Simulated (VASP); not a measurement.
# Sb (P6/mmm) in VASP: single point with PBE

Aim: the single point of Sb with PBE.

Program: VASP 6.6.1. These are calculated values, not measurements. Logs are shortened: lines on timing, memory, paths and dates and some standing lists are left out, and cuts for length are marked.

## Step 1: The cell of the first run

It takes space group P6/mmm (No. 191, hexagonal). Conventional cell: a = 3.282 Å, b = 3.282 Å, c = 3.125 Å, α = 90.00°, β = 90.00°, γ = 120.00°. Sb (site symmetry 6/mmm) has 8 Sb at 3.12 to 3.28 Å within 4.1 Å.

This isn't the form of Sb at room conditions, which is rhombohedral.

## Step 2: Single point, PBE

The input, INCAR:

```
ALGO = Normal
EDIFF = 1E-6
ENCUT = 500
GGA = PE
GGA_COMPAT = False
ISIF = 2
ISMEAR = 0
LASPH = True
LCHARG = True
LELF = True
LREAL = False
LVHAR = True
LWAVE = False
NBANDS = 8
NELM = 120
PREC = Accurate
SIGMA = 0.1
```

The input, KPOINTS:

```
k-points
0
Gamma
  18 18 18
```

The input, POSCAR:

```
Sb
1.0
    3.2821503429      0.0000000000      0.0000000000
   -1.6410751715      2.8424255760      0.0000000000
    0.0000000000      0.0000000000      3.1248018071
Sb
1
Direct
    0.0000000000      0.0000000000      0.0000000000
```

Potentials or basis: VASP PAW PBE potentials, release 64 (Sb).

Launch:

```sh
> cat potpaw_PBE.64/Sb/POTCAR > POTCAR
> mpirun -np 1 vasp_std > vasp.out
```

OUTCAR:

```text
EDIFF = 1E-6
   ENCUT = 500
   GGA = PE
   ISIF = 2
   ISMEAR = 0
   LASPH = True
   LREAL = False
   NELM = 120
   PREC = Accurate

 ion  position               nearest neighbor table
   1  0.000  0.000  0.000-

  LATTYP: Found a hexagonal cell.
 ALAT       =     3.2821503429
 C/A-ratio  =     0.9520593150

  Lattice vectors:

 A1 = (   3.2821503429,   0.0000000000,   0.0000000000)
 A2 = (  -1.6410751715,   2.8424255760,   0.0000000000)
 A3 = (   0.0000000000,   0.0000000000,   3.1248018071)

Analysis of symmetry for initial positions (statically):
=====================================================================
 Subroutine PRICEL returns:
 Original cell was already a primitive cell.

 Routine SETGRP: Setting up the symmetry group for a
 hexagonal supercell.

 Subroutine GETGRP returns: Found 24 space group operations
 (whereof 24 operations were pure point group operations)
 out of a pool of 24 trial point group operations.

The static configuration has the point symmetry D_6h.

Analysis of symmetry for dynamics (positions and initial velocities):
=====================================================================
 Subroutine PRICEL returns:
 Original cell was already a primitive cell.

 Routine SETGRP: Setting up the symmetry group for a
 hexagonal supercell.

 Subroutine GETGRP returns: Found 24 space group operations
 (whereof 24 operations were pure point group operations)
 out of a pool of 24 trial point group operations.

The dynamic configuration has the point symmetry D_6h.

 Subroutine INISYM returns: Found 24 space group operations
 (whereof 24 operations are pure point group operations),
 and found     1 'primitive' translations

----------------------------------------------------------------------------------------

                                     Primitive cell

  volume of cell :      29.1521

  direct lattice vectors                    reciprocal lattice vectors
     3.282150343  0.000000000  0.000000000     0.304678304  0.175906101  0.000000000
    -1.641075172  2.842425576  0.000000000     0.000000000  0.351812202  0.000000000
     0.000000000  0.000000000  3.124801807     0.000000000  0.000000000  0.320020296

  length of vectors
     3.282150343  3.282150343  3.124801807     0.351812202  0.351812202  0.320020296

  position of ions in fractional coordinates (direct lattice)
     0.000000000  0.000000000  0.000000000
[... 72 lines left out ...]
   LSORBIT =      F    spin-orbit coupling
   LASPH  =      T    aspherical Exc in radial PAW
   ENCUT  =  500.0 eV  36.75 Ry    6.06 a.u.   5.98  5.98  5.70*2*pi/ulx,y,z
   NELM   =    120;   NELMIN=  2; NELMDL= -5     # of ELM steps
   EDIFF  = 0.1E-05   stopping-criterion for ELM
   LREAL  =      F    real-space projection
   EDIFFG = 0.1E-04   stopping-criterion for IOM
   NSW    =      0    number of steps for IOM
   IBRION =     -1    ionic relax: 0-MD 1-quasi-New 2-CG
   NFREE  =      0    steps in history (QN), initial steepest desc. (CG)
   ISIF   =      2    stress and relaxation
   ISYM   =      2    0-nonsym 1-usesym 2-fastsym
   POTIM  = 0.5000    time-step for ionic-motion
   TEBEG  =    0.0;   TEEND  =   0.0 temperature during run
   PSTRESS=    0.0 pullay stress
   NELECT =       5.0000    total number of electrons
   NUPDOWN=      -1.0000    fix difference up-down
   EMIN   =  10.00;   EMAX   =-10.00  energy-range for DOS
   EFERMI =   0.00;   METHOD = LEGACY
   ISMEAR =     0;   SIGMA  =   0.10  broadening in eV -4-tet -1-fermi 0-gaus
   EFERMI_NEDOS =   21; number of points for ismear=-14 and -15
   IALGO  =     38    algorithm
   IMIX   =      4    mixing-type and parameters
     AMIX     =   0.40;   BMIX     =  1.00
     AMIX_MAG =   1.60;   BMIX_MAG =  1.00
  volume/ion in A,a.u.               =      29.15       196.73
  Fermi-wavevector in a.u.,A,eV,Ry     =   0.909581  1.718859 11.256617  0.827338
  Thomas-Fermi vector in A             =   2.033643
   LORBIT       =      0    0 simple, 1 ext, 2 COOP (PROOUT), +10 PAW based schemes
   GGA     = PE    functional components
   LHFCALC =     F    Hartree Fock is set to
   AEXX    =    0.0000 exact exchange contribution
   IVDW    =     0    specifies the selected vdW correction
   LEPSILON=     F    determine dielectric tensor
   LRPA    =     F    only Hartree local field effects (RPA)
 non-spin polarized calculation
 Gauss-broadening in eV      SIGMA  =   0.10
  energy-cutoff  :      500.00
  volume of cell :       29.15
 maximum number of plane-waves:       756
 NGX is ok and might be reduce to    24

 number of electron       5.0000001 magnetization

 Free energy of the ion-electron system (eV)
  ---------------------------------------------------
  ext. energy  EPLUGINS =         0.00000000
  ---------------------------------------------------
  free energy    TOTEN  =        -3.99015528 eV

  energy without entropy =       -3.98681710  energy(sigma->0) =       -3.98848619

 E-fermi :   7.4995     XC(G=0):  -9.7988

 val. band max:        7.4849222286   @ k =   0.1667   0.1667   0.3333
 cond. band min:       7.5037523765   @ k =   0.4444   0.1111   0.0556
 fundamental gap:      0.0188301479
 Fermi energy:         7.4994801939

 k-point     1 :       0.0000    0.0000    0.0000
  band No.  band energies     occupation
      1      -4.9944      2.00000
      2      10.4550      0.00000
      3      11.9467      0.00000
      4      11.9467      0.00000
      5      14.2275      0.00000
      6      17.1313      0.00000
      7      17.4211      0.00000
      8      17.4211      0.00000
[... 243 lines left out ...]
 k-point    24 :       0.3889    0.1111    0.0000
  band No.  band energies     occupation
      1      -1.8545      2.00000
      2       2.5226      2.00000
      3       7.5290      0.67639
      4      13.1139      0.00000
      5      14.8070      0.00000
      6      17.6883      0.00000
      7      19.1655      0.00000
      8      19.4079      0.00000

 [... further k-points ...]
[... 5 lines left out ...]
  --------------------------------------------------------------------------------------
  -------------------------------------------------------------------------------------
  Total       -0.0146510     -0.0146510     -0.0070444      0.0000000     -0.0000000      0.0000000
  in kB       -0.8052072     -0.8052072     -0.3871529      0.0000000     -0.0000000      0.0000000
  external PRESSURE =      -0.6658557 kB  Pullay stress =       0.0000000 kB

 VOLUME and BASIS-vectors are now :
 -----------------------------------------------------------------------------
  energy-cutoff  :      500.00
  volume of cell :       29.15
      direct lattice vectors                 reciprocal lattice vectors
     3.282150343  0.000000000  0.000000000     0.304678304  0.175906101  0.000000000
    -1.641075172  2.842425576  0.000000000     0.000000000  0.351812202  0.000000000
     0.000000000  0.000000000  3.124801807     0.000000000  0.000000000  0.320020296

 POSITION                                       TOTAL-FORCE (eV/Angst)
 -----------------------------------------------------------------------------------
      0.00000      0.00000      0.00000         0.000000      0.000000      0.000000
 -----------------------------------------------------------------------------------
    total drift:                               -0.000000      0.000000      0.000000

  FREE ENERGIE OF THE ION-ELECTRON SYSTEM (eV)
  ---------------------------------------------------
  free  energy   TOTEN  =        -3.9901552844 eV

  energy  without entropy=       -3.9868171010  energy(sigma->0) =       -3.98848619
```

OSZICAR:

```text
N       E                     dE             d eps       ncg     rms          rms(c)
DAV:   1     0.409055441969E+01    0.40906E+01   -0.15931E+03  5952   0.390E+02
DAV:   2    -0.389731789806E+01   -0.79879E+01   -0.77090E+01  8464   0.496E+01
DAV:   3    -0.398867224816E+01   -0.91354E-01   -0.91207E-01  7152   0.593E+00
DAV:   4    -0.398900336090E+01   -0.33111E-03   -0.33111E-03  8736   0.427E-01
DAV:   5    -0.398900424001E+01   -0.87911E-06   -0.87959E-06  7760   0.148E-02    0.176E+00
DAV:   6    -0.398963176483E+01   -0.62752E-03   -0.11430E-03  7408   0.199E-01    0.103E+00
DAV:   7    -0.399013357413E+01   -0.50181E-03   -0.25373E-03  6736   0.297E-01    0.660E-02
DAV:   8    -0.399015457939E+01   -0.21005E-04   -0.67527E-05  7792   0.586E-02    0.669E-03
DAV:   9    -0.399015563831E+01   -0.10589E-05   -0.12336E-06  8296   0.851E-03    0.178E-03
DAV:  10    -0.399015528441E+01    0.35390E-06   -0.22114E-07  4856   0.245E-03
   1 F= -.39901553E+01 E0= -.39884862E+01  d E =-.333818E-02
```

Run time: 34 s. Hardware: 1 thread of Intel Xeon 8481C, shared host; peak memory 0.2 GiB.

What came out:

| Quantity | Value |
| --- | --- |
| Free energy | -3.9902 eV |
| Pressure | -0.1 GPa |
| Band gap on the k mesh | zero (an odd number of electrons rules out a gap without spin polarisation) |

Levels at points of the mesh, in eV from the Fermi level:
```csv
k point,band 1,band 2,band 3,band 4,band 5,band 6,band 7
"(0.00, 0.00, 0.00)",-12.49,2.96,4.45,4.45,6.73,9.63,9.92
"(0.50, 0.00, 0.00)",-9.25,-5.49,1.46,5.49,5.64,10.70,11.02
"(0.00, 0.00, 0.50)",-10.17,-5.68,6.37,6.37,11.39,11.79,11.79
"(0.50, 0.00, 0.50)",-6.71,-3.54,-2.96,2.36,3.34,8.12,9.70
```

Caveat: spin-orbit coupling is left out, which moves the levels of the heavy elements; an odd number of electrons without spin polarisation forces a metal; a magnetic or distorted state may lie lower.
